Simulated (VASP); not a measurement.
Li16C (a cell with a defect): single point with PBE+D3(BJ)

System: Li16C (a cell with a defect).

```
CELL_PARAMETERS angstrom
6.98000 0.00000 0.00000
0.00000 6.98000 0.00000
0.00000 0.00000 6.98000
ATOMIC_POSITIONS crystal
Li 0.00013 0.03356 0.96996
Li 0.50025 0.97557 0.96956
Li 0.00022 0.40249 0.05881
Li 0.00014 0.03354 0.52978
Li 0.27993 0.21565 0.24990
Li 0.50018 0.54051 0.03711
Li 0.50025 0.97550 0.53020
Li 0.72043 0.21568 0.24991
Li 0.00022 0.40255 0.44089
Li 0.19123 0.84677 0.24985
Li 0.28051 0.27362 0.74982
Li 0.50018 0.54054 0.46259
Li 0.80918 0.84669 0.24986
Li 0.71983 0.27373 0.74982
Li 0.21296 0.70872 0.74987
Li 0.78746 0.70868 0.74987
C 0.00016 0.12445 0.24988
```

```
Program                : VASP 6.6.1
Task                   : single point
Functional             : PBE
Dispersion             : D3(BJ)
Potentials or basis    : VASP PAW PBE potentials, release 64 (Li_sv, C)
Cutoff                 : 520 eV
k mesh                 : 4 × 4 × 4
Occupations            : fermi-dirac, width 0.05 eV
Spin                   : no spin polarisation
Dipole correction      : no
Further INCAR settings : LREAL = Auto; ALGO = Normal; EDIFF = 1e-06; NBANDS = 40
```

```
Largest force              : 0.011 eV/Å
Band gap on the k mesh     : zero (bands 26 and 27 overlap by 0.25 eV)
Dispersion energy per atom : -0.161 eV
```

Forces in eV/Å, atoms in the order of the input:
```
Li   0.001 -0.001 -0.010
Li  -0.001 -0.001 -0.001
Li   0.000  0.001 -0.006
Li   0.001  0.000  0.010
Li   0.005 -0.001  0.000
Li   0.000 -0.001  0.002
Li   0.001  0.000  0.001
Li  -0.006 -0.001  0.000
Li   0.000  0.000  0.005
Li   0.000  0.002  0.000
Li  -0.003  0.002  0.000
Li   0.000 -0.001 -0.001
Li  -0.001  0.000  0.000
Li   0.002  0.001  0.000
Li  -0.001 -0.005  0.000
Li   0.002 -0.004  0.000
C    0.002  0.008 -0.001
```

Levels at points of the mesh, in eV from the Fermi level:
```csv
k point,band 23,band 24,band 25,band 26,band 27,band 28,band 29,band 30
"(0.00, 0.00, 0.00)",-0.91,-0.40,-0.27,0.07,0.07,0.48,0.57,0.99
"(0.50, 0.00, 0.00)",-0.51,-0.44,-0.41,-0.37,0.10,0.34,0.49,1.25
"(0.00, 0.50, 0.00)",-0.45,-0.33,-0.33,-0.31,0.18,0.69,0.94,0.94
"(0.00, 0.00, 0.50)",-0.51,-0.44,-0.41,-0.37,0.10,0.34,0.49,1.25
"(0.50, 0.50, 0.00)",-0.80,-0.62,-0.10,0.00,0.16,0.41,0.51,0.91
"(0.00, 0.50, 0.50)",-0.80,-0.62,-0.10,0.00,0.16,0.41,0.51,0.92
"(0.50, 0.00, 0.50)",-0.68,-0.68,0.05,0.05,0.08,0.13,0.72,0.72
"(0.50, 0.50, 0.50)",-1.47,-1.47,-0.18,-0.18,-0.06,0.83,2.23,2.43
```

It took 27 min on 1 thread of Oxide Virtual Turin-like Processor, on a shared host, peak memory 0.51 GiB.
